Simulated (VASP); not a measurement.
# MgCdTe2 (P1) in VASP: further runs, part 2 of 2

VASP 6.6.1. Earlier steps stand in the parts before.

### 4 Single point, PBEsol

Input file INCAR:

```
ALGO     = Normal         # electronic algorithm
EDIFF    = 1E-6           # SCF threshold, eV
ENCUT    = 520            # plane-wave cutoff, eV
GGA      = PS             # functional
GGA_COMPAT= False        
ISIF     = 2              # what is computed and relaxed
ISMEAR   = -1             # smearing method
LASPH    = True           # aspherical terms in the spheres
LCHARG   = False          # write CHGCAR
LREAL    = False          # projectors in reciprocal space
LWAVE    = False          # write WAVECAR
NBANDS   = 21             # bands
NELM     = 120            # most SCF steps
PREC     = Accurate       # precision mode
SIGMA    = 0.05           # smearing width, eV
```

Input file KPOINTS:

```
k-points
0
Gamma
  4 4 2
```

Input file POSCAR:

```
MgCdTe2
1.0
    3.2194050000      3.2194050000      0.0000000000
   -3.2194050000      3.2194050000      0.0000000000
    0.0000000000      0.0000000000      6.4829680000
Cd Te Mg
1 2 1
Direct
    0.9970150000      0.9977610000      0.9984700000
    0.5024930000      0.9984250000      0.2537740000
    0.9939190000      0.4964720000      0.7527470000
    0.4976470000      0.4977630000      0.5003970000
```

Potentials or basis: VASP PAW PBE potentials, release 64 (Cd, Te, Mg).

Started as:

```
> cat potpaw_PBE.64/Cd/POTCAR potpaw_PBE.64/Te/POTCAR potpaw_PBE.64/Mg/POTCAR > POTCAR
> mpirun -np 1 vasp_std > vasp.out
```

OUTCAR:

```text
EDIFF = 1E-6
   ENCUT = 520
   GGA = PS
   ISIF = 2
   ISMEAR = -1
   LASPH = True
   LREAL = False
   NELM = 120
   PREC = Accurate

 ion  position               nearest neighbor table
   1  0.997  0.998  0.998-   3 2.77   3 2.78   2 2.79   2 2.83
   2  0.502  0.998  0.254-   4 2.78   4 2.78   1 2.79   1 2.83
   3  0.994  0.496  0.753-   1 2.77   1 2.78   4 2.79   4 2.82
   4  0.498  0.498  0.500-   2 2.78   2 2.78   3 2.79   3 2.82

  LATTYP: Found a simple tetragonal cell.
 ALAT       =     4.5529262138
 C/A-ratio  =     1.4239123798

  Lattice vectors:

 A1 = (   3.2194050000,   3.2194050000,   0.0000000000)
 A2 = (  -3.2194050000,   3.2194050000,   0.0000000000)
 A3 = (   0.0000000000,   0.0000000000,   6.4829680000)

Analysis of symmetry for initial positions (statically):
=====================================================================
 Subroutine PRICEL returns:
 Original cell was already a primitive cell.

 Routine SETGRP: Setting up the symmetry group for a
 simple tetragonal supercell.
[... 162 lines left out ...]
  free energy    TOTEN  =       -12.32233129 eV

  energy without entropy =      -12.32233119  energy(sigma->0) =      -12.32233124

 E-fermi :   2.8293     XC(G=0):  -8.4248

 val. band max:        2.1126926675   @ k =   0.0000   0.0000   0.0000
 cond. band min:       3.5175610002   @ k =   0.0000   0.0000   0.0000
 fundamental gap:      1.4048683328
 Fermi energy:         2.8293139403

 k-point     1 :       0.0000    0.0000    0.0000
  band No.  band energies     occupation
      1      -8.6846      2.00000
      2      -8.0485      2.00000
      3      -5.8634      2.00000
      4      -5.8334      2.00000
      5      -5.7184      2.00000
      6      -5.6404      2.00000
[... 469 lines left out ...]
     20       8.0507      0.00000
     21       8.5025      0.00000

------------------------ aborting loop because EDIFF is reached ----------------------------------------

  FORCE on cell =-STRESS in cart. coord.  units (eV):
  Direction    XX          YY          ZZ          XY          YZ          ZX
  --------------------------------------------------------------------------------------
  -------------------------------------------------------------------------------------
  Total        0.4488337      0.4468924      0.1131946     -0.2947322     -0.0785445     -0.0373131
  in kB        5.3510739      5.3279298      1.3495257     -3.5138489     -0.9364217     -0.4448529
  external PRESSURE =       4.0095098 kB  Pullay stress =       0.0000000 kB

 VOLUME and BASIS-vectors are now :
 -----------------------------------------------------------------------------
  energy-cutoff  :      520.00
  volume of cell :      134.39
      direct lattice vectors                 reciprocal lattice vectors
     3.219405000  3.219405000  0.000000000     0.155308201  0.155308201  0.000000000
    -3.219405000  3.219405000  0.000000000    -0.155308201  0.155308201  0.000000000
     0.000000000  0.000000000  6.482968000     0.000000000  0.000000000  0.154250337

 POSITION                                       TOTAL-FORCE (eV/Angst)
 -----------------------------------------------------------------------------------
     -0.00240      6.42199      6.47305         0.095638      0.053060      0.159014
     -1.59661      4.83206      1.64521        -0.082385     -0.109335      0.060310
      1.60148      4.79817      4.88003         0.038299      0.091429     -0.279677
     -0.00037      3.20463      3.24406        -0.051552     -0.035153      0.060352
 -----------------------------------------------------------------------------------
    total drift:                               -0.000119     -0.000298     -0.000581

  FREE ENERGIE OF THE ION-ELECTRON SYSTEM (eV)
  ---------------------------------------------------
  free  energy   TOTEN  =       -12.3223312940 eV

  energy  without entropy=      -12.3223311927  energy(sigma->0) =      -12.32233124
```

Wall time 54 s (1 thread of Intel Xeon (Emerald Rapids), shared host); peak memory 0.27 GiB.

Results:

```
Free energy            : -12.3223 eV
Pressure               : 0.4 GPa
Largest force          : 0.297 eV/Å
Band gap on the k mesh : 1.40 eV
```

Forces in eV/Å, atoms in the order of the input:
```
Cd   0.096  0.053  0.159
Te  -0.082 -0.109  0.060
Te   0.038  0.091 -0.280
Mg  -0.052 -0.035  0.060
```

Stress tensor (GPa, compression positive):
```
 0.54 -0.35 -0.04
-0.35  0.53 -0.09
-0.04 -0.09  0.13
```

Levels at points of the mesh, in eV from the valence-band top:
```csv
k point,band 9,band 10,band 11,band 12,band 13,band 14,band 15,band 16,band 17,band 18
"(0.00, 0.00, 0.00)",-1.60,-1.58,-0.08,-0.05,0.00,1.40,2.60,3.10,4.92,4.94
"(0.50, 0.00, 0.00)",-2.87,-2.03,-1.86,-0.75,-0.62,3.36,3.92,5.31,5.38,5.59
"(0.00, 0.50, 0.00)",-2.89,-2.05,-1.87,-0.73,-0.55,3.43,3.94,5.34,5.44,5.60
"(0.50, 0.50, 0.00)",-3.30,-1.63,-1.62,-1.60,-1.59,2.46,2.52,2.56,3.47,9.02
"(0.00, 0.00, 0.50)",-1.97,-1.13,-1.12,-0.75,-0.70,3.15,3.46,3.59,3.78,6.48
"(0.50, 0.00, 0.50)",-3.67,-0.74,-0.73,-0.57,-0.56,1.96,2.85,5.04,5.11,5.31
"(0.00, 0.50, 0.50)",-3.68,-0.77,-0.71,-0.61,-0.49,1.99,2.87,5.04,5.10,5.42
"(0.50, 0.50, 0.50)",-3.09,-2.32,-2.07,-1.93,-1.91,4.41,4.43,4.58,5.21,5.71
```

Caveat: the k points lie up to 0.48 Å⁻¹ apart; the PAW data sets were made with another functional, which shifts forces and pressure a little; spin-orbit coupling is left out, which moves the levels of the heavy elements.

### 5 Overview

| level | k mesh | gap on the mesh (eV) | pressure (GPa) | largest force (eV/Å) |
| --- | --- | --- | --- | --- |
| RPBE | 4 × 4 × 2 | 1.67 | 3.6 | 0.52 |
| PBEsol | 2 × 2 × 2 | 1.36 | 1.6 | 0.43 |
| PBEsol | 4 × 4 × 2 | 1.40 | 0.4 | 0.30 |

Alike in all rows: task single point; potentials or basis VASP PAW PBE potentials, release 64 (Cd, Te, Mg); no spin polarisation; cell as given; cutoff (eV) 520; smearing fermi-dirac 0.05 eV.

Caveats: all runs use coarse meshes; the PAW data sets were made with another functional, which shifts forces and pressure a little; spin-orbit coupling is left out, which moves the levels of the heavy elements.

Total energies depend on the potentials used, so only differences within one code and one set of settings carry meaning.
